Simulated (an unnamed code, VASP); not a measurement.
Two plane-wave programs on In2Ga2As3P

```
In Ga As P
1.0
     4.11046   -4.09601    0.00000
     4.11046    4.09601    0.00000
     0.00000    0.00000    5.85109
In Ga As P
2 2 3 1
Direct
  0.99594 0.99594 0.50465
  0.50406 0.50406 0.50465
  0.99517 0.50483 0.99592
  0.50483 0.99517 0.99592
  0.25000 0.25000 0.76968
  0.75000 0.25000 0.22956
  0.25000 0.75000 0.22956
  0.75000 0.75000 0.77006
```

Alike in both runs: functional PBEsol; k mesh 6 × 6 × 6; occupations gaussian, width 0.1 eV; no spin polarisation.

The unnamed code relaxed the structure, and its values are those at the end. VASP's run is a single point on that final structure, the one shown.

|  | VASP | unnamed code |
| --- | --- | --- |
| version | VASP 6.6.1 | unnamed code |
| potentials or method | VASP PAW PBE potentials, release 64 (In_d, Ga_d, As, P), cutoff 520 eV | scalar-relativistic, plane waves, PAW |
| valence electrons in the cell | 72 | 102 |

```tsv
	VASP	unnamed code	unnamed code less VASP
gap on the k mesh at the Fermi level (eV)	0.05	0.05	-0.006
least direct gap on the mesh (eV)	0.05	0.05	-0.006
pressure (GPa)	0.1	0.0	-0.09
rms of the force components (eV/Å)	0.005	0.003	-0.0020
```

VASP's potentials were made for PBE, not for PBEsol. VASP's potentials hold 72 valence electrons a cell and the unnamed code's 102, so a difference there can come from the potentials and not from the codes.

Time and hardware:

|  | unnamed code | VASP |
| --- | --- | --- |
| wall time | 8.0 min | not given |
| run on | 1 thread | 1 core |
| processor | Arm Neoverse V1 | Intel Xeon 8259CL |
| launch command | `dft run input.yaml --threads 1 --pin off --max-ram 2560MiB --backend cpu --events-out ev --progress --plain --runs-dir out` | `mpirun -np 1 vasp_std > vasp.out` |

Each time is that of a single run on a host shared with other jobs, which can slow it. The unnamed code's time covers its whole relaxation, of 6 steps. The unnamed code was a development build.
